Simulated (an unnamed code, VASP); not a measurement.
**CaF2: VASP beside the unnamed code**

The input INCAR:

```
SYSTEM = CaF2
PREC     = Accurate       ! precision mode
ENCUT    = 520            ! plane-wave cutoff, eV
EDIFF    = 1E-8           ! SCF threshold, eV
ISMEAR   = -1             ! smearing method
SIGMA    = 0.02           ! smearing width, eV
LREAL    = .FALSE.        ! projectors in reciprocal space
LASPH    = .TRUE.         ! aspherical terms in the spheres
NELM     = 120            ! most SCF steps
ALGO     = Normal         ! electronic algorithm
ISIF     = 2              ! what is computed and relaxed
LWAVE    = .FALSE.        ! write WAVECAR
LCHARG   = .FALSE.        ! write CHGCAR
GGA      = PS             ! functional
LEFG     = .TRUE.       
NBANDS   = 19             ! bands
GGA_COMPAT= .FALSE.
```

The input KPOINTS:

```
Automatic mesh
0
G
  8 8 8
  0 0 0
```

File POSCAR:

```
CaF2
1.0
    0.0000000000      2.7403239869      2.7403239869
    2.7403239869      0.0000000000      2.7403239869
    2.7403239869      2.7403239869      0.0000000000
Ca F
1 2
Direct
    0.0000000000      0.0000000000      0.0000000000
    0.2500000000      0.2500000000      0.2500000000
    0.7500000000      0.7500000000      0.7500000000
```

Input for the unnamed code:

```yaml
crystal:
  lattice:
    - [0.0, 2.7403239869, 2.7403239869]
    - [2.7403239869, 0.0, 2.7403239869]
    - [2.7403239869, 2.7403239869, 0.0]
  atoms:
    - { symbol: Ca, position: [0.0, 0.0, 0.0] }
    - { symbol: F, position: [0.25, 0.25, 0.25] }
    - { symbol: F, position: [0.75, 0.75, 0.75] }
kpoints:
  mp_grid: { grid: [8, 8, 8] }
scf:
  occupations: { method: fermi_dirac, width: 0.02 }
hamiltonian:
  xc: pbesol
  pseudopotentials: { kind: all_electron, datasets: crystal }
output:
  forces: true
  stress: true
  eigenvalues: true
  efg: { contact_densities: true }
```

Change from the starting cell: volume scaled by 1.01, crystal datasets.

Alike in both runs: task electric field gradients; functional PBEsol; k mesh 8 × 8 × 8; occupations fermi-dirac, width 0.02 eV; no spin polarisation.

```csv
,VASP,unnamed code
version,VASP 6.6.1,unnamed code
potentials or method,"VASP PAW PBE potentials, release 64 (Ca_sv, F), cutoff 520 eV","all-electron PAW with datasets made for the crystal, scalar-relativistic"
```

|  | VASP | unnamed code | unnamed code less VASP |
| --- | --- | --- | --- |
| gap on the k mesh at the Fermi level (eV) | 7.03 | 7.05 | +0.012 |
| pressure (GPa) | -2.4 | -2.7 | -0.23 |

VASP's potentials were made for PBE, not for PBEsol. The unnamed code ran all-electron here, and VASP with PAW potentials.

How long it took:

- unnamed code: 3.8 s of wall time on 1 thread of an Arm Neoverse V1, started by `dft run input.yaml --threads 1 --pin off --max-ram 6144MiB --backend cpu --events-out ev --progress --plain --runs-dir out`.

Each time is that of a single run on a host shared with other jobs, which can slow it. A time includes anything else that the run computed. The unnamed code was a development build. These times show the scale of the cost.
